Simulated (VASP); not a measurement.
The system is TmHOs.

```
Tm H Os
1.0
     3.55373    0.00000    0.00000
    -1.77686    3.07762    0.00000
     0.00000    0.00000    8.81047
Tm H Os
2 2 2
Direct
  0.00000 0.00000 0.00000
  0.00000 0.00000 0.50000
  0.33333 0.66667 0.75000
  0.66667 0.33333 0.25000
  0.33333 0.66667 0.25000
  0.66667 0.33333 0.75000
```

The cell was generated, and may not be a known phase.

- Program: VASP 6.6.1
- Task: relaxation of cell and atoms
- Functional: PBE
- Potentials or basis: VASP PAW PBE potentials, release 64 (Tm_3, H, Os), 4f in core
- Cutoff: 600 eV
- k mesh: 5 × 5 × 2
- Occupations: gaussian, width 0.2 eV
- Spin: no spin polarisation

At the start: pressure -12.4 GPa; volume 16.06 Å³/atom.

**Question.** Where does the relaxation end?

**Answer.** Over 5 steps the energy falls by 83.7 meV/atom and the volume is 14.21 Å³/atom (-11.5 %); space group P6_3/mmc (No. 194, to 0.1 Å) before and after.

Step by step:
| step | energy change (eV) | largest force (eV/Å) | pressure (GPa) | volume (Å³) |
| --- | --- | --- | --- | --- |
| 1 | 0.0000 | 0.0000 | -12.40 | 96.36 |
| 2 | -0.3120 | 0.0000 | 10.37 | 80.04 |
| 3 | -0.4731 | 0.0000 | 0.16 | 85.50 |
| 4 | -0.4937 | 0.0000 | 0.13 | 85.41 |
| 5 | -0.5022 | 0.0000 | 0.16 | 85.28 |

Final structure:
```
Tm H Os
1.0
     3.35857    0.00000    0.00000
    -1.67928    2.90860    0.00000
     0.00000    0.00000    8.72980
Tm H Os
2 2 2
Direct
  0.00000 0.00000 0.00000
  0.00000 0.00000 0.50000
  0.33333 0.66667 0.75000
  0.66667 0.33333 0.25000
  0.33333 0.66667 0.25000
  0.66667 0.33333 0.75000
```

Caveat: the k points lie up to 0.43 Å⁻¹ apart in the final cell, too coarse for converged energies and pressures of a metal.

Time and hardware: the PBE cell relaxation behind this (6 atoms in its input) needed 89 s on one MPI rank of Intel Xeon 6975P-C (Granite Rapids). Command: `mpirun -np 1 vasp_std > vasp.out`. The host was shared with other jobs, which can slow a run.
